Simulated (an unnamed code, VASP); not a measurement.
**One calculation of Ca2TeSe, two programs**

```
CELL_PARAMETERS angstrom
2.21725 1.28013 7.26881
-2.21725 1.28013 7.26881
0.00000 -2.56026 7.26881
ATOMIC_POSITIONS crystal
Se 0.00000 0.00000 0.00000
Te 0.50000 0.50000 0.50000
Ca 0.25538 0.25538 0.25538
Ca 0.74462 0.74462 0.74462
```

Alike in both runs: task single point; functional r2SCAN; k mesh 6 × 6 × 6; no spin polarisation.

|  | VASP | unnamed code |
| --- | --- | --- |
| version | VASP 6.6.1 | unnamed code |
| potentials or method | VASP PAW PBE potentials, release 64 (Se, Te, Ca_sv) | plane waves, PAW |
| plane-wave cutoff (eV) | 520 | 500 |
| occupations | gaussian, width 0.01 eV | fixed |
| valence electrons in the cell | 32 | 52 |

|  | VASP | unnamed code | unnamed code less VASP |
| --- | --- | --- | --- |
| gap on the k mesh at the Fermi level (eV) | 2.09 | 2.10 | +0.003 |
| pressure (GPa) | -2.2 | -2.4 | -0.16 |
| rms of the force components (eV/Å) | 0.010 | 0.011 | +0.0017 |

VASP's potentials were made for PBE, not for r2SCAN. Atom by atom the forces differ by 0.002 eV/Å (rms over components). VASP's potentials hold 32 valence electrons a cell and the unnamed code's 52, so a difference there can come from the potentials and not from the codes.

Spin-orbit coupling is off throughout.

Cost of the runs:

|  | VASP | unnamed code |
| --- | --- | --- |
| wall time | not given | 16 s |
| run on | 1 core | 2 threads |
| processor | Intel Xeon 6975P-C (Granite Rapids) | Arm Neoverse N1 |
| launch command | `mpirun -np 1 vasp_std > vasp.out` | `dft run input.yaml --threads 2 --pin off --max-ram 2764MiB --backend cpu --events-out ev --progress --plain --runs-dir out` |

Each time is that of a single run on a shared host, so it is rough. A time includes anything else that the run computed. The unnamed code was a development build.
